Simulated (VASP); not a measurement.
Here is a VASP 6.6.1 calculation.

File INCAR:

```
SYSTEM = InSb
  ALGO = Normal
  EDIFF = 1E-7
  ENCUT = 520
  GGA = PE
  ISIF = 2
  ISMEAR = -1
  LASPH = .True.
  LCHARG = .False.
  LREAL = .False.
  LWAVE = .False.
  NBANDS = 16
  NELM = 80
  PREC = Accurate
  SIGMA = 0.02
```

Contents of KPOINTS:

```
k-points
0
Gamma
  6 6 6
  0 0 0
```

POSCAR

```
InSb
1.0
   -0.0364404643      3.2758676834      3.2758676834
    3.2758676834     -0.0364404643      3.2758676834
    3.2758676834      3.2758676834     -0.0364404643
In Sb
1 1
Direct
   -0.0009524052     -0.0009524052     -0.0009524052
    0.2509524052      0.2509524052      0.2509524052
```

Potentials or basis: VASP PAW PBE potentials, release 64 (In_d, Sb).

Run with:

```sh
$ cat potpaw_PBE.64/In_d/POTCAR potpaw_PBE.64/Sb/POTCAR > POTCAR
$ mpirun -np 1 vasp_std > vasp.out
```

Question: Estimate the largest force.

Answer: 0.013 eV/Å.

Question: What does it give for the band gap on the k mesh?

Answer: 0.11 eV, direct.

Question: What does it give for the pressure?

Answer: 0.9 GPa.

Stress tensor (GPa, compression positive):
```
0.87 0.27 0.27
0.27 0.87 0.27
0.27 0.27 0.87
```

Caveat: the cell differs from its parent crystal (epitaxial 111 strain +1.0%); spin-orbit coupling is left out, which moves the levels of the heavy elements. A k mesh can miss the band edges.

Run time: the PBE single point behind this (2 atoms in its input) needed 46 s of wall time on one MPI rank of Intel Xeon Platinum 8259CL (Skylake/Cascade Lake). The host was shared, so the time is rough.
